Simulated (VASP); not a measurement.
Set up this calculation in VASP 6.6.1, as the native input.

- Task: single point
- Functional: PBE
- Potentials or basis: VASP PAW PBE potentials, release 64 (In_d, Pt, Se)
- Cutoff: 500 eV
- k mesh: 4 × 4 × 4
- Occupations: gaussian, width 0.2 eV
- Spin: no spin polarisation
- Dipole correction: no
- Further INCAR settings: ALGO = Normal; EDIFF = 1e-06; NBANDS = 43

The structure of In4PtSe lies in POSCAR:

```
In4PtSe
1.0
    0.0000000000      4.2490830893      4.2490830893
    4.2490830893      0.0000000000      4.2490830893
    4.2490830893      4.2490830893      0.0000000000
In Pt Se
4 1 1
Direct
    0.6252205066      0.1243384801      0.6252205066
    0.6252205066      0.6252205066      0.1243384801
    0.1243384801      0.6252205066      0.6252205066
    0.6252205066      0.6252205066      0.6252205066
    0.0000000000      0.0000000000      0.0000000000
    0.2500000000      0.2500000000      0.2500000000
```

One way to write it, as run:

INCAR

```
SYSTEM = In4PtSe
ALGO = Normal
EDIFF = 1E-6
ENCUT = 500
GGA = PE
GGA_COMPAT = .False.
ISIF = 2
ISMEAR = 0
LASPH = .True.
LCHARG = .False.
LREAL = .False.
LWAVE = .False.
NBANDS = 43
NELM = 120
PREC = Accurate
SIGMA = 0.2
```

KPOINTS

```
k-points
0
Gamma
  4 4 4
  0 0 0
```

Potentials or basis: VASP PAW PBE potentials, release 64 (In_d, Pt, Se).

Command:

```console
$ cat potpaw_PBE.64/In_d/POTCAR potpaw_PBE.64/Pt/POTCAR potpaw_PBE.64/Se/POTCAR > POTCAR
$ mpirun -np 1 vasp_std > vasp.out
```

Results of the run:

```json
{
 "Pressure": "-0.2 GPa",
 "Largest force": "0.078 eV/Å",
 "Band gap on the k mesh": "zero (bands 34 and 35 overlap by 0.07 eV)"
}
```

Caveat: spin-orbit coupling is left out, which moves the levels of the heavy elements.

Wall time 100 s on 1 thread of Intel Xeon 8481C (shared host), peak memory 0.33 GiB.
